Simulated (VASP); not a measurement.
# Cr (Fm-3m) in VASP: notebook

Cr is run at these levels: RPBE; tasks: single point.

All numbers are computed with VASP 6.6.1; they aren't measurements. Logs are shortened: lines on timing, memory, paths and dates and some standing lists are left out, and cuts for length are marked.

**1. The cell of the first run**

The structure is cubic, space group Fm-3m (No. 225). Conventional cell: a = 3.650 Å, b = 3.650 Å, c = 3.650 Å, α = 90.00°, β = 90.00°, γ = 90.00°. Within 3.4 Å of Cr (site symmetry m-3m) lie 12 Cr at 2.58 Å.

**2. Single point, RPBE**

The input, INCAR:

```
SYSTEM = Cr
ALGO = Normal
EDIFF = 1E-6
ENCUT = 520
GGA = RP
ISIF = 2
ISMEAR = -1
LASPH = .True.
LCHARG = .False.
LREAL = .False.
LWAVE = .False.
NBANDS = 12
NELM = 80
PREC = Accurate
SIGMA = 0.1
```

The input, KPOINTS:

```
k-points
0
Gamma
  15 15 15
  0 0 0
```

The input, POSCAR:

```
Cr
1.0
    0.0000000000      1.8252141594      1.8252141594
    1.8252141594      0.0000000000      1.8252141594
    1.8252141594      1.8252141594      0.0000000000
Cr
1
Direct
    0.0000000000      0.0000000000      0.0000000000
```

Potentials or basis: VASP PAW PBE potentials, release 64 (Cr_pv).

Command:

```sh
cat potpaw_PBE.64/Cr_pv/POTCAR > POTCAR
mpirun -np 1 vasp_std > vasp.out
```

OUTCAR:

```text
SYSTEM = Cr
   EDIFF = 1E-6
   ENCUT = 520
   GGA = RP
   ISIF = 2
   ISMEAR = -1
   LASPH = .True.
   LREAL = .False.
   NELM = 80
   PREC = Accurate

 ion  position               nearest neighbor table
   1  0.000  0.000  0.000-

  LATTYP: Found a face centered cubic cell.
 ALAT       =     3.6504283188

  Lattice vectors:

 A1 = (   0.0000000000,   1.8252141594,   1.8252141594)
 A2 = (   1.8252141594,   0.0000000000,   1.8252141594)
 A3 = (   1.8252141594,   1.8252141594,   0.0000000000)

Analysis of symmetry for initial positions (statically):
=====================================================================
 Subroutine PRICEL returns:
 Original cell was already a primitive cell.

 Routine SETGRP: Setting up the symmetry group for a
 face centered cubic supercell.

 Subroutine GETGRP returns: Found 48 space group operations
 (whereof 48 operations were pure point group operations)
 out of a pool of 48 trial point group operations.

The static configuration has the point symmetry O_h .

Analysis of symmetry for dynamics (positions and initial velocities):
=====================================================================
 Subroutine PRICEL returns:
 Original cell was already a primitive cell.

 Routine SETGRP: Setting up the symmetry group for a
 face centered cubic supercell.

 Subroutine GETGRP returns: Found 48 space group operations
 (whereof 48 operations were pure point group operations)
 out of a pool of 48 trial point group operations.

The dynamic configuration has the point symmetry O_h .

 Subroutine INISYM returns: Found 48 space group operations
 (whereof 48 operations are pure point group operations),
 and found     1 'primitive' translations

----------------------------------------------------------------------------------------

                                     Primitive cell

  volume of cell :      12.1611

  direct lattice vectors                    reciprocal lattice vectors
     0.000000000  1.825214159  1.825214159    -0.273940456  0.273940456  0.273940456
     1.825214159  0.000000000  1.825214159     0.273940456 -0.273940456  0.273940456
     1.825214159  1.825214159  0.000000000     0.273940456  0.273940456 -0.273940456

  length of vectors
     2.581242618  2.581242618  2.581242618     0.474478789  0.474478789  0.474478789

  position of ions in fractional coordinates (direct lattice)
     0.000000000  0.000000000  0.000000000

  ion indices of the primitive-cell ions
   primitive index   ion index
                 1           1

----------------------------------------------------------------------------------------

 KPOINTS: k-points

Automatic generation of k-mesh.
 Grid dimensions read from file:
 generate k-points for:   15   15   15

 Generating k-lattice:

  Cartesian coordinates                     Fractional coordinates (reciprocal lattice)
    -0.018262697  0.018262697  0.018262697     0.066666667  0.000000000  0.000000000
     0.018262697 -0.018262697  0.018262697     0.000000000  0.066666667  0.000000000
     0.018262697  0.018262697 -0.018262697     0.000000000  0.000000000  0.066666667

  Length of vectors
     0.031631919  0.031631919  0.031631919

  Shift w.r.t. Gamma in fractional coordinates (k-lattice)
     0.000000000  0.000000000  0.000000000

 Subroutine IBZKPT returns following result:
 ===========================================

 Found    120 irreducible k-points:

 Following reciprocal coordinates:
            Coordinates               Weight
  0.000000  0.000000  0.000000      1.000000
  0.066667  0.000000  0.000000      8.000000
  0.133333  0.000000  0.000000      8.000000
  0.200000  0.000000  0.000000      8.000000
  0.266667  0.000000  0.000000      8.000000
  0.333333  0.000000  0.000000      8.000000
[... 16 lines left out ...]
  0.133333  0.133333  0.000000      6.000000
  0.200000  0.133333  0.000000     24.000000
 [... further k-points ...]
   k-points           NKPTS =    120   k-points in BZ     NKDIM =    120   number of bands    NBANDS=     12
   number of dos      NEDOS =    301   number of ions     NIONS =      1
   total plane-waves  NPLWV =   8000
   dimension x,y,z NGX =    20 NGY =   20 NGZ =   20
   dimension x,y,z NGXF=    40 NGYF=   40 NGZF=   40
   ions per type =               1
   NGX,Y,Z   is equivalent  to a cutoff of  12.88, 12.88, 12.88 a.u.
   NGXF,Y,Z  is equivalent  to a cutoff of  25.76, 25.76, 25.76 a.u.
 SYSTEM =  Cr
   PREC   = accura    normal or accurate (medium, high low for compatibility)
   ISTART =      0    job   : 0-new  1-cont  2-samecut
   ICHARG =      2    charge: 1-file 2-atom 10-const
   ISPIN  =      1    spin polarized calculation?
   LNONCOLLINEAR =      F non collinear calculations
   LSORBIT =      F    spin-orbit coupling
   LASPH  =      T    aspherical Exc in radial PAW
   ENCUT  =  520.0 eV  38.22 Ry    6.18 a.u.   4.80  4.80  4.80*2*pi/ulx,y,z
   NELM   =     80;   NELMIN=  2; NELMDL= -5     # of ELM steps
   EDIFF  = 0.1E-05   stopping-criterion for ELM
   LREAL  =      F    real-space projection
   EDIFFG = 0.1E-04   stopping-criterion for IOM
   NSW    =      0    number of steps for IOM
   IBRION =     -1    ionic relax: 0-MD 1-quasi-New 2-CG
   NFREE  =      0    steps in history (QN), initial steepest desc. (CG)
   ISIF   =      2    stress and relaxation
   ISYM   =      2    0-nonsym 1-usesym 2-fastsym
   POTIM  = 0.5000    time-step for ionic-motion
   TEBEG  =    0.0;   TEEND  =   0.0 temperature during run
   PSTRESS=    0.0 pullay stress
   NELECT =      12.0000    total number of electrons
   NUPDOWN=      -1.0000    fix difference up-down
   EMIN   =  10.00;   EMAX   =-10.00  energy-range for DOS
   EFERMI =   0.00;   METHOD = LEGACY
   ISMEAR =    -1;   SIGMA  =   0.10  broadening in eV -4-tet -1-fermi 0-gaus
   EFERMI_NEDOS =   21; number of points for ismear=-14 and -15
   IALGO  =     38    algorithm
   IMIX   =      4    mixing-type and parameters
     AMIX     =   0.40;   BMIX     =  1.00
     AMIX_MAG =   1.60;   BMIX_MAG =  1.00
  volume/ion in A,a.u.               =      12.16        82.07
  Fermi-wavevector in a.u.,A,eV,Ry     =   1.629839  3.079949 36.142186  2.656376
  Thomas-Fermi vector in A             =   2.722239
   LORBIT       =      0    0 simple, 1 ext, 2 COOP (PROOUT), +10 PAW based schemes
   GGA     = RP    functional components
   LHFCALC =     F    Hartree Fock is set to
   AEXX    =    0.0000 exact exchange contribution
   IVDW    =     0    specifies the selected vdW correction
   LEPSILON=     F    determine dielectric tensor
   LRPA    =     F    only Hartree local field effects (RPA)
 non-spin polarized calculation
  energy-cutoff  :      520.00
  volume of cell :       12.16
 maximum number of plane-waves:       335
   NGX =  9   NGY =  9   NGZ =  9

 number of electron      12.0000002 magnetization

 Free energy of the ion-electron system (eV)
  ---------------------------------------------------
  ext. energy  EPLUGINS =         0.00000000
  ---------------------------------------------------
  free energy    TOTEN  =        -8.63208488 eV

  energy without entropy =       -8.57140675  energy(sigma->0) =       -8.60174582

 E-fermi :  10.1450     XC(G=0): -13.2466

 val. band max:       10.1410508378   @ k =   0.2667   0.2000   0.0000
 cond. band min:      10.2046094953   @ k =   0.4000   0.1333   0.0000
 fundamental gap:      0.0635586575
 Fermi energy:        10.1449790836

 k-point     1 :       0.0000    0.0000    0.0000
  band No.  band energies     occupation
      1     -32.3532      2.00000
      2     -32.3532      2.00000
      3     -32.3532      2.00000
      4       2.7002      2.00000
      5       9.7205      1.97172
      6       9.7205      1.97172
      7       9.7205      1.97172
      8      11.4305      0.00001
      9      11.4305      0.00001
     10      17.6741      0.00000
     11      29.7539      0.00000
     12      35.2559      0.00000

 k-point     2 :       0.0667    0.0000    0.0000
  band No.  band energies     occupation
      1     -32.3879      2.00000
      2     -32.3576      2.00000
      3     -32.3576      2.00000
      4       2.8766      2.00000
      5       9.6378      1.98753
      6       9.7780      1.95028
      7       9.7780      1.95028
      8      11.3987      0.00001
      9      11.3987      0.00001
     10      17.6740      0.00000
     11      29.7974      0.00000
     12      33.7599      0.00000

 k-point     3 :       0.1333    0.0000    0.0000
  band No.  band energies     occupation
      1     -32.4853      2.00000
      2     -32.3700      2.00000
      3     -32.3700      2.00000
      4       3.3863      2.00000
      5       9.4251      1.99851
      6       9.9160      1.81602
      7       9.9160      1.81601
      8      11.3419      0.00001
      9      11.3419      0.00001
     10      17.6737      0.00000
     11      29.4779      0.00000
     12      31.6621      0.00000
[... 286 lines left out ...]
 k-point    23 :       0.1333    0.1333    0.0000
  band No.  band energies     occupation
      1     -32.4818      2.00000
      2     -32.3989      2.00000
      3     -32.3989      2.00000
      4       3.6077      2.00000
      5       9.1846      1.99987
      6      10.1028      1.20771
      7      10.1028      1.20771
      8      10.9294      0.00078
      9      11.6068      0.00000
     10      17.6737      0.00000
     11      30.0645      0.00000
     12      32.2238      0.00000

 k-point    24 :       0.2000    0.1333    0.0000
  band No.  band energies     occupation
      1     -32.5739      2.00000
      2     -32.4220      2.00000
      3     -32.4158      2.00000
      4       4.1789      2.00000
      5       8.9275      1.99999
      6      10.2216      0.63463
      7      10.2891      0.38277
      8      10.8232      0.00226
      9      11.7011      0.00000
     10      17.6734      0.00000
     11      29.4962      0.00000
     12      30.7749      0.00000

 [... further k-points ...]
[... 5 lines left out ...]
  --------------------------------------------------------------------------------------
  -------------------------------------------------------------------------------------
  Total       -0.0278355     -0.0278355     -0.0278355      0.0000000     -0.0000000      0.0000000
  in kB       -3.6672325     -3.6672325     -3.6672325      0.0000000     -0.0000000      0.0000000
  external PRESSURE =      -3.6672325 kB  Pullay stress =       0.0000000 kB

 VOLUME and BASIS-vectors are now :
 -----------------------------------------------------------------------------
  energy-cutoff  :      520.00
  volume of cell :       12.16
      direct lattice vectors                 reciprocal lattice vectors
     0.000000000  1.825214159  1.825214159    -0.273940456  0.273940456  0.273940456
     1.825214159  0.000000000  1.825214159     0.273940456 -0.273940456  0.273940456
     1.825214159  1.825214159  0.000000000     0.273940456  0.273940456 -0.273940456

 POSITION                                       TOTAL-FORCE (eV/Angst)
 -----------------------------------------------------------------------------------
      0.00000      0.00000      0.00000         0.000000     -0.000000     -0.000000
 -----------------------------------------------------------------------------------
    total drift:                               -0.000000     -0.000000     -0.000000

  FREE ENERGIE OF THE ION-ELECTRON SYSTEM (eV)
  ---------------------------------------------------
  free  energy   TOTEN  =        -8.6320848820 eV

  energy  without entropy=       -8.5714067547  energy(sigma->0) =       -8.60174582
```

Wall time 17 s (1 thread of AMD EPYC 7R43 (Zen 3), shared host); peak memory 0.1 GiB.

Results:

```yaml
Free_energy: -8.6321 eV
Pressure: -0.4 GPa
Band_gap_on_the_k_mesh: zero (band 6 reaches 12.54 eV, above the bottom of band 7 at 9.72 eV)
```

Levels at points of the mesh, in eV from the Fermi level:
| k point | band 4 | band 5 | band 6 | band 7 | band 8 | band 9 |
| --- | --- | --- | --- | --- | --- | --- |
| (0.00, 0.00, 0.00) | -7.44 | -0.42 | -0.42 | -0.42 | 1.29 | 1.29 |

Caveat: the PAW data sets were made with another functional, which shifts forces and pressure a little; the run has no spin polarisation.

**3. Single point, RPBE (volume scaled by 0.88)**

The input, INCAR:

```
SYSTEM = Cr
ALGO = Normal ; EDIFF = 1E-6
ENCUT = 520 ; GGA = RP
ISIF = 2 ; ISMEAR = -1
LASPH = .True. ; LCHARG = .False.
LREAL = .False. ; LWAVE = .False.
NBANDS = 12 ; NELM = 60
PREC = Accurate ; SIGMA = 0.1
```

The input, KPOINTS:

```
k-points
0
Gamma
  17 17 17
  0 0 0
```

The input, POSCAR:

```
Cr
1.0
    0.0000000000      1.7490734734      1.7490734734
    1.7490734734      0.0000000000      1.7490734734
    1.7490734734      1.7490734734      0.0000000000
Cr
1
Direct
    0.0000000000      0.0000000000      0.0000000000
```

Potentials or basis: VASP PAW PBE potentials, release 64 (Cr_pv).

Command:

```sh
cat potpaw_PBE.64/Cr_pv/POTCAR > POTCAR
mpirun -np 1 vasp_std > vasp.out
```

Run time: 17 s. Hardware: 1 thread of AMD EPYC 7R43 (Zen 3), shared host; peak memory 0.1 GiB.

It converged, with:

```yaml
Free_energy: -8.4851 eV
Pressure: 36.5 GPa
Band_gap_on_the_k_mesh: zero (band 6 reaches 14.82 eV, above the bottom of band 7 at 11.42 eV)
```

Levels at points of the mesh, in eV from the Fermi level:
| k point | band 2 | band 3 | band 4 | band 5 | band 6 | band 7 | band 8 | band 9 | band 10 | band 11 |
| --- | --- | --- | --- | --- | --- | --- | --- | --- | --- | --- |
| (0.00, 0.00, 0.00) | -42.25 | -42.25 | -7.86 | -0.53 | -0.53 | -0.53 | 1.53 | 1.53 | 7.68 | 20.43 |

Caveat: the PAW data sets were made with another functional, which shifts forces and pressure a little; the run has no spin polarisation. Spin polarisation is off, so any magnetic state and its effect on volume and gap are missing.
